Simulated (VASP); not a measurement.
Wanted: the native input for a VASP 6.6.1 run.

| Property | Result |
| --- | --- |
| Task | single point |
| Functional | PBE |
| Potentials or basis | VASP PAW PBE potentials, release 64 (Mn_pv) |
| Cutoff | 520 eV |
| k mesh | 55 × 55 × 55 |
| Occupations | fermi-dirac, width 0.0612256 eV |
| Spin | no spin polarisation |
| Dipole correction | no |
| Further INCAR settings | ALGO = Normal; EDIFF = 1e-06; NBANDS = 12 |

The structure of Mn lies in POSCAR:

```
Mn
1.0
   -1.4102196118      1.4102196118      1.4102196118
    1.4102196118     -1.4102196118      1.4102196118
    1.4102196118      1.4102196118     -1.4102196118
Mn
1
Direct
    0.0000000000      0.0000000000      0.0000000000
```

This isn't the form of Mn at room conditions, which is a 58-atom cubic cell.

One way to write it, as run:

INCAR

```
ALGO = Normal
EDIFF = 1E-6
ENCUT = 520
GGA = PE
ISIF = 2
ISMEAR = -1
LASPH = T
LCHARG = T
LELF = T
LREAL = F
LVHAR = T
LWAVE = F
NBANDS = 12
NELM = 100
PREC = Accurate
SIGMA = 0.06122561905347299
```

KPOINTS

```
k-points
0
Gamma
  55 55 55
```

Potentials or basis: VASP PAW PBE potentials, release 64 (Mn_pv).

The run is started by

```console
$ cat potpaw_PBE.64/Mn_pv/POTCAR > POTCAR
$ mpirun -np 1 vasp_std > vasp.out
```

Results of the run:

```json
{
  "Pressure": "-10.2 GPa",
  "Band gap on the k mesh": "zero (an odd number of electrons rules out a gap without spin polarisation)"
}
```

Caveat: the cell stands under tension; the run has no spin polarisation.

It took 5.3 min on 1 thread of Oxide Virtual Turin-like Processor (shared host), peak memory 0.57 GiB.
